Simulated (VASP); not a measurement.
A run of VASP 6.6.1 is set up as follows.

INCAR

```
SYSTEM = V
PREC     = Accurate       ! precision mode
ENCUT    = 600            ! plane-wave cutoff, eV
EDIFF    = 1E-7           ! SCF threshold, eV
ISMEAR   = -1             ! smearing method
SIGMA    = 0.05           ! smearing width, eV
LREAL    = .False.        ! projectors in reciprocal space
LASPH    = .True.         ! aspherical terms in the spheres
NELM     = 100            ! most SCF steps
ALGO     = Normal         ! electronic algorithm
ISIF     = 3              ! what is computed and relaxed
LWAVE    = .False.        ! write WAVECAR
LCHARG   = .False.        ! write CHGCAR
GGA      = PE             ! functional
IBRION   = 2              ! ionic algorithm
NSW      = 60             ! ionic steps
EDIFFG   = -0.005         ! ionic threshold
PSTRESS  = 2200.0
```

The input KPOINTS:

```
regular mesh
0
Gamma
  15 15 15
  0 0 0
```

Contents of POSCAR:

```
V
1.0
    0.0000000000      2.0739490386      2.0739490386
    2.0739490386      0.0000000000      2.0739490386
    2.0739490386      2.0739490386      0.0000000000
V
2
Direct
   -0.1250000000     -0.1250000000     -0.1250000000
    0.1250000000      0.1250000000      0.1250000000
```

Potentials or basis: VASP PAW PBE potentials, release 64 (V_sv).

Run with:

```bash
$ cat potpaw_PBE.64/V_sv/POTCAR > POTCAR
$ mpirun -np 1 vasp_std > vasp.out
```

(1) Estimate the relaxed volume.

(2) Estimate the relaxed cell.

(3) Estimate the band gap on the k mesh.

(4) Predict the space group after relaxing (to 0.1 Å).

## Answers

(1) 9.31 Å³/atom.

(2) a = 2.975 Å, b = 2.975 Å, c = 2.975 Å, α = 60.00°, β = 60.00°, γ = 60.00°.

(3) zero (bands 13 and 14 overlap by 2.61 eV).

(4) Fd-3m (No. 227).

Caveat: the cell is relaxed towards a set pressure, so the run minimises the enthalpy, not the energy; atoms lie so close that the PAW spheres overlap strongly, which falsifies energies and pressures.

Cost: the PBE cell relaxation behind this (2 atoms in its input) took 2.4 min of wall time on one MPI rank of AMD EPYC 9R45 (Zen 5). The host was shared, so the time is rough.
